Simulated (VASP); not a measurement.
Here is a VASP 6.6.1 calculation.

File INCAR:

```
SYSTEM = Ru
ALGO     = Fast           ! electronic algorithm
EDIFF    = 1E-6           ! SCF threshold, eV
ENCUT    = 520            ! plane-wave cutoff, eV
GGA      = PS             ! functional
ISIF     = 2              ! what is computed and relaxed
ISMEAR   = 0              ! smearing method
LASPH    = .True.         ! aspherical terms in the spheres
LCHARG   = .False.        ! write CHGCAR
LREAL    = .False.        ! projectors in reciprocal space
LWAVE    = .False.        ! write WAVECAR
NBANDS   = 88             ! bands
NELM     = 80             ! most SCF steps
PREC     = Accurate       ! precision mode
SIGMA    = 0.1            ! smearing width, eV
```

The input KPOINTS:

```
k-points
0
Gamma
  18 18 2
  0 0 0
```

Contents of POSCAR:

```
Ru
1.0
    2.6838730799      0.0000000000      0.0000000000
   -1.3419365399      2.3243022677      0.0000000000
    0.0000000000      0.0000000000     23.5286366488
Ru
11
Direct
    0.0000000000      0.0000000000      0.0012684607
    0.3333333333      0.6666666667      0.0912068773
    0.0000000000      0.0000000000      0.1821264910
    0.3333333333      0.6666666667      0.2716619087
    0.0000000000      0.0000000000      0.3636363636
    0.6666666667      0.3333333333      0.4556108186
    0.0000000000      0.0000000000      0.5451462363
    0.6666666667      0.3333333333      0.6360658500
    0.0000000000      0.0000000000      0.7260042666
    0.6666666667      0.3333333333      0.8164012783
    0.3333333333      0.6666666667      0.9108714490
```

Potentials or basis: VASP PAW PBE potentials, release 64 (Ru_pv).

Launch:

```bash
$ cat potpaw_PBE.64/Ru_pv/POTCAR > POTCAR
$ mpirun -np 1 vasp_std > vasp.out
```

Question: What does it give for the band gap on the k mesh?

Answer: Zero (bands 77 and 78 overlap by 3.00 eV).

Question: Predict the pressure.

Answer: 0.0 GPa.

Forces in eV/Å, atoms in the order of the input:
```
Ru   0.000  0.000  0.001
Ru   0.000  0.000  0.005
Ru   0.000  0.000 -0.009
Ru   0.000  0.000  0.008
Ru   0.000  0.000  0.000
Ru   0.000  0.000 -0.008
Ru   0.000  0.000  0.009
Ru   0.000  0.000 -0.005
Ru   0.000  0.000 -0.001
Ru   0.000  0.000  0.006
Ru   0.000  0.000 -0.006
```

Caveat: the PAW data sets were made with another functional, which shifts forces and pressure a little.

The PBEsol single point behind this (11 atoms in its input) took 42 min on one MPI rank of virtual AMD Turin. The host was shared with other jobs.
